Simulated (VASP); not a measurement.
A run of VASP 6.6.1:

Contents of INCAR:

```
  PREC = Accurate
  ENCUT = 600
  EDIFF = 1E-6
  ISMEAR = 0
  SIGMA = 0.020999999999999998
  LREAL = F
  LASPH = T
  NELM = 120
  ALGO = Normal
  ISIF = 2
  LWAVE = F
  LCHARG = F
  GGA = PE
  NBANDS = 15
  GGA_COMPAT = F
```

The input KPOINTS:

```
regular mesh
0
Gamma
  8 8 8
```

POSCAR

```
BaO
1.0
    0.0000000000      2.7500000000      2.7500000000
    2.7500000000      0.0000000000      2.7500000000
    2.7500000000      2.7500000000      0.0000000000
Ba O
1 1
Direct
    0.0000000000      0.0000000000      0.0000000000
    0.5000000000      0.5000000000      0.5000000000
```

Potentials or basis: VASP PAW PBE potentials, release 64 (Ba_sv, O).

The run is started by

```sh
$ cat potpaw_PBE.64/Ba_sv/POTCAR potpaw_PBE.64/O/POTCAR > POTCAR
$ mpirun -np 1 vasp_std > vasp.out
```

Hardware: 1 thread of Intel(R) Xeon(R) Platinum 8488C (Sapphire Rapids) (shared host).

Question: Estimate the wall time of this run.

Answer: It took 18 s on 1 thread of Intel(R) Xeon(R) Platinum 8488C (Sapphire Rapids), with other jobs on the host, peak memory 0.18 GiB. Counts: scf iterations 13, k points 29.
